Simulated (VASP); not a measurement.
## SnO2: single point with r2SCAN

The system is SnO2.

```
CELL_PARAMETERS angstrom
4.76022 0.00000 0.00000
0.00000 4.76022 0.00000
0.00000 0.00000 3.20057
ATOMIC_POSITIONS crystal
Sn 0.95799 0.00000 0.93751
Sn 0.50000 0.50000 0.50000
O 0.30589 0.30589 0.00000
O 0.19411 0.80589 0.50000
O 0.69411 0.69411 0.00000
O 0.80589 0.19411 0.50000
```

This cell differs from its parent crystal: atom 1 (Sn) moved by (-0.200, -0.200) A along x and z.

```
Program                : VASP 6.6.1
Task                   : single point
Functional             : r2SCAN
Potentials or basis    : VASP PAW PBE potentials, release 64 (Sn_d, O)
Cutoff                 : 520 eV
k mesh                 : 6 × 6 × 8
Occupations            : gaussian, width 0.05 eV
Spin                   : no spin polarisation
Dipole correction      : no
Further INCAR settings : ALGO = Normal; EDIFF = 1e-07; NBANDS = 35
```

```yaml
Pressure: 7.1 GPa
Largest_force: 7.295 eV/Å
Band_gap_on_the_k_mesh: 1.43 eV
```

Forces in eV/Å, atoms in the order of the input:
```
Sn   5.341 -0.887  4.889
Sn  -1.905 -0.018 -0.068
O   -0.244 -0.432 -0.140
O   -0.434  0.219 -0.922
O   -0.818 -1.085  0.092
O   -1.939  2.202 -3.850
```

Stress tensor (GPa, compression positive):
```
 3.12 -0.67  3.54
-0.67  8.45 -6.90
 3.54 -6.90  9.61
```

Levels at points of the mesh, in eV from the valence-band top:
| k point | band 22 | band 23 | band 24 | band 25 | band 26 | band 27 | band 28 | band 29 | band 30 | band 31 |
| --- | --- | --- | --- | --- | --- | --- | --- | --- | --- | --- |
| (0.00, 0.00, 0.00) | -1.45 | -1.29 | -1.03 | -0.97 | 0.00 | 1.43 | 5.99 | 6.74 | 7.21 | 10.62 |
| (0.50, 0.00, 0.00) | -2.04 | -1.66 | -1.58 | -0.90 | -0.28 | 4.47 | 4.72 | 7.31 | 7.80 | 11.33 |
| (0.00, 0.50, 0.00) | -2.12 | -1.37 | -1.08 | -0.91 | -0.72 | 4.46 | 4.66 | 7.41 | 7.74 | 11.37 |
| (0.50, 0.50, 0.00) | -2.38 | -1.47 | -1.20 | -1.06 | -1.00 | 4.86 | 5.11 | 7.85 | 8.10 | 11.60 |
| (0.00, 0.00, 0.50) | -2.66 | -2.47 | -2.24 | -1.22 | -1.11 | 6.37 | 6.56 | 9.78 | 10.09 | 11.22 |
| (0.50, 0.00, 0.50) | -2.18 | -1.25 | -1.20 | -0.89 | -0.82 | 6.63 | 6.79 | 8.51 | 8.63 | 11.48 |
| (0.00, 0.50, 0.50) | -2.16 | -1.51 | -1.48 | -0.68 | -0.59 | 6.62 | 6.78 | 8.52 | 8.62 | 11.12 |
| (0.50, 0.50, 0.50) | -2.19 | -1.83 | -1.51 | -0.73 | -0.61 | 5.14 | 5.24 | 9.24 | 9.34 | 11.15 |

Run time: 14 min on 1 thread of AMD EPYC 9R45 96-Core Processor (Zen 5) (shared host), peak memory 0.36 GiB.

Caveat: the cell differs from its parent crystal (atom 1 (Sn) moved by (-0.200, -0.200) A along x and z); the stress differs along the axes, from 3 to 10 GPa; the PAW data sets were made with another functional, which shifts forces and pressure a little; spin-orbit coupling is left out, which moves the levels of the heavy elements.
